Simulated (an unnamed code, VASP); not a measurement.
**One calculation of CaS, two programs**

Contents of INCAR:

```
ALGO = Normal
EDIFF = 1E-6
ENCUT = 500
GGA = PS
GGA_COMPAT = F
ISIF = 2
ISMEAR = -1
LASPH = T
LCHARG = T
LELF = T
LREAL = F
LVHAR = T
LWAVE = F
NBANDS = 15
NELM = 120
PREC = Accurate
SIGMA = 0.05
```

File KPOINTS:

```
k-points
0
Gamma
  8 8 8
```

The input POSCAR:

```
CaS
1.0
    0.0000000000      2.8618283633      2.8618283633
    2.8618283633      0.0000000000      2.8618283633
    2.8618283633      2.8618283633      0.0000000000
Ca S
1 1
Direct
    0.0000000000      0.0000000000      0.0000000000
    0.5000000000      0.5000000000      0.5000000000
```

File input.yaml:

```yaml
crystal:
  lattice:
    - [0.0, 2.8618283633, 2.8618283633]
    - [2.8618283633, 0.0, 2.8618283633]
    - [2.8618283633, 2.8618283633, 0.0]
  atoms:
    - { symbol: Ca, position: [0.0, 0.0, 0.0] }
    - { symbol: S, position: [0.5, 0.5, 0.5] }
kpoints:
  mp_grid: { grid: [8, 8, 8] }
scf:
  occupations: { method: fermi_dirac, width: 0.05 }
hamiltonian:
  xc: pbesol
  pseudopotentials: { kind: all_electron, lapw: { basis_error: 0.0005 } }
output:
  forces: true
  stress: true
  eigenvalues: true
```

Change from the starting cell: volume scaled by 1.02.

Alike in both runs: task single point; functional PBEsol; k mesh 8 × 8 × 8; occupations fermi-dirac, width 0.05 eV; no spin polarisation.

|  | VASP | unnamed code |
| --- | --- | --- |
| version | VASP 6.6.1 | unnamed code |
| potentials or method | VASP PAW PBE potentials, release 64 (Ca_sv, S), cutoff 500 eV | all-electron LAPW, scalar-relativistic |

|  | VASP | unnamed code | unnamed code less VASP |
| --- | --- | --- | --- |
| gap on the k mesh at the Fermi level (eV) | 2.27 | 2.27 | +0.005 |
| least direct gap on the mesh (eV) | 3.08 | 3.08 | +0.005 |
| pressure (GPa) | -2.5 | -2.7 | -0.16 |

VASP's potentials were made for PBE, not for PBEsol. The unnamed code ran all-electron here, and VASP with PAW potentials.

Run times:

|  | VASP | unnamed code |
| --- | --- | --- |
| wall time | not given | 3.5 s |
| run on | 1 core | 1 thread |
| processor | Intel Xeon Platinum 8375C (Ice Lake) | Arm Neoverse V2 |
| launch command | `mpirun -np 1 vasp_std > vasp.out` | `dft run input.yaml --threads 1 --pin off --max-ram 3072MiB --backend cpu --events-out ev --progress --plain --runs-dir out` |

Each run was timed once on a host shared with other jobs, which can slow it. A time includes anything else that the run computed. The unnamed code was a development build. These times show the scale of the cost.
